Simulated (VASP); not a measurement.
Here is a VASP 6.6.1 calculation.

File INCAR:

```
PREC = Accurate
ENCUT = 520
EDIFF = 1E-7
ISMEAR = -1
SIGMA = 0.01
LREAL = Auto
LASPH = T
NELM = 120
ALGO = Normal
ISIF = 2
LWAVE = F
LCHARG = F
GGA = PE
IBRION = 2
NSW = 90
EDIFFG = -0.02
NELECT = 216.0
GGA_COMPAT = F
NELMIN = 4
ISYM = -1
```

KPOINTS

```
explicit points
1
Reciprocal
  0.25000000   0.25000000   0.25000000 1
```

Contents of POSCAR:

```
Sn8O16F
1.0
    4.8274600300      4.8274600300      0.0000000000
   -4.8274600300      4.8274600300      0.0000000000
    0.0000000000      0.0000000000      6.4759066800
Sn O F
8 16 1
Direct
    0.0000000000      0.5000000000      0.2500000000
    0.5000000000      0.0000000000      0.2500000000
    0.0000000000      0.0000000000      0.0000000000
    0.5000000000      0.5000000000      0.0000000000
    0.0000000000      0.5000000000      0.7500000000
    0.5000000000      0.0000000000      0.7500000000
   -0.0107375400      0.0032414800      0.5050216300
    0.5093361400      0.4951737500      0.5010541300
   -0.0009936200      0.8092507000      0.2553434400
    0.5000000000      0.3065971000      0.2500000000
    0.0000000000      0.1934029000      0.2500000000
    0.5051838600      0.6904056000      0.2543115200
    0.3065971000      0.0000000000      0.0000000000
    0.8091086100      0.5027594800     -0.0037403400
    0.1934029000      0.5000000000      0.0000000000
    0.6921737800     -0.0037929200     -0.0044358700
   -0.0090523000      0.8185259500      0.7518106600
    0.5000000000      0.3065971000      0.7500000000
    0.0000000000      0.1934029000      0.7500000000
    0.5100193700      0.6853628600      0.7453431700
    0.2996257600      0.0066205300      0.4952157600
    0.8145370800      0.5125116800      0.5003484500
    0.1995051100      0.4948854300      0.4945042800
    0.6812937700     -0.0149445300      0.5052231500
    0.2500000000      0.2500000000     -0.1250000000
```

Potentials or basis: VASP PAW PBE potentials, release 64 (Sn_d, O, F).

Command:

```sh
$ cat potpaw_PBE.64/Sn_d/POTCAR potpaw_PBE.64/O/POTCAR potpaw_PBE.64/F/POTCAR > POTCAR
$ mpirun -np 1 vasp_std > vasp.out
```

Task: Estimate the energy gained by relaxing.

Result: 183.9 meV/atom.

Final structure:
```
Sn O F
1.0
     4.82746    4.82746    0.00000
    -4.82746    4.82746    0.00000
     0.00000    0.00000    6.47591
Sn O F
8 16 1
Direct
  0.00266 0.50974 0.25266
  0.49725 0.99044 0.25320
  0.00566 0.00614 0.99286
  0.49423 0.49379 0.99225
  0.00631 0.49452 0.75674
  0.49214 0.00610 0.75801
  0.99004 0.00331 0.49713
  0.50979 0.49680 0.49694
  0.98887 0.81635 0.25139
  0.49695 0.30020 0.24481
  0.00380 0.20000 0.24477
  0.51098 0.68368 0.25121
  0.30836 0.93829 0.01355
  0.80810 0.50265 0.00403
  0.19081 0.55874 0.01128
  0.69139 0.99621 0.00415
  0.99903 0.80830 0.74542
  0.56070 0.30914 0.73766
  0.94075 0.19157 0.73829
  0.50067 0.69197 0.74507
  0.29983 0.00651 0.50472
  0.81644 0.51364 0.49923
  0.19987 0.49431 0.50424
  0.68351 0.98930 0.49970
  0.25186 0.24830 0.87569
```

Caveat: the cell carries a net charge on a neutralising background, which shifts energy and pressure.

Time and hardware: the PBE relaxation behind this (25 atoms in its input) needed 23 min of wall time on one MPI rank of Intel Xeon Platinum 8488C (Sapphire Rapids). The host was shared with other jobs, which can slow a run.
